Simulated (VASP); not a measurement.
Write the native input for VASP 6.6.1 that does the following.

```
Task                   : single point
Functional             : PBE
Potentials or basis    : VASP PAW PBE potentials, release 64 (Hf_pv, Nb_sv, Si, O)
Cutoff                 : 520 eV
k mesh                 : 4 × 4 × 4
Occupations            : gaussian, width 0.1 eV
Spin                   : no spin polarisation
Dipole correction      : no
Further INCAR settings : ALGO = Normal; EDIFF = 1e-06; NBANDS = 37
```

The structure of HfNb2Si2O2 lies in POSCAR:

```
HfNb2Si2O2
1.0
   -2.0482868514      2.0482868514      5.9886431868
    2.0482868514     -2.0482868514      5.9886431868
    2.0482868514      2.0482868514     -5.9886431868
Hf Nb Si O
1 2 2 2
Direct
    0.0000000000      0.0000000000      0.0000000000
    0.7500000000      0.2500000000      0.5000000000
    0.2500000000      0.7500000000      0.5000000000
    0.5948306573      0.5948306573      0.0000000000
    0.4051693427      0.4051693427      0.0000000000
    0.8203566772      0.8203566772      0.0000000000
    0.1796433228      0.1796433228      0.0000000000
```

The cell was generated, and may not be a known phase.

The input as run:

INCAR

```
SYSTEM = HfNb2Si2O2
ALGO     = Normal         ! electronic algorithm
EDIFF    = 1E-6           ! SCF threshold, eV
ENCUT    = 520            ! plane-wave cutoff, eV
GGA      = PE             ! functional
ISIF     = 2              ! what is computed and relaxed
ISMEAR   = 0              ! smearing method
LASPH    = .TRUE.         ! aspherical terms in the spheres
LCHARG   = .FALSE.        ! write CHGCAR
LREAL    = .FALSE.        ! projectors in reciprocal space
LWAVE    = .FALSE.        ! write WAVECAR
NBANDS   = 37             ! bands
NELM     = 60             ! most SCF steps
PREC     = Accurate       ! precision mode
SIGMA    = 0.1            ! smearing width, eV
```

KPOINTS

```
k-points
0
G
  4 4 4
  0 0 0
```

Potentials or basis: VASP PAW PBE potentials, release 64 (Hf_pv, Nb_sv, Si, O).

Launch:

```console
$ cat potpaw_PBE.64/Hf_pv/POTCAR potpaw_PBE.64/Nb_sv/POTCAR potpaw_PBE.64/Si/POTCAR potpaw_PBE.64/O/POTCAR > POTCAR
$ mpirun -np 1 vasp_std > vasp.out
```

Results of the run:

```json
{"Pressure": "-0.6 GPa", "Largest force": "0.109 eV/Å", "Band gap on the k mesh": "zero (bands 28 and 29 overlap by 0.27 eV)"}
```

Caveat: the k points lie up to 0.41 Å⁻¹ apart; spin-orbit coupling is left out, which moves the levels of the heavy elements.

Run time: 120 s on 1 thread of Intel(R) Xeon(R) Platinum 8488C (Sapphire Rapids), with other jobs on the host, peak memory 0.37 GiB.
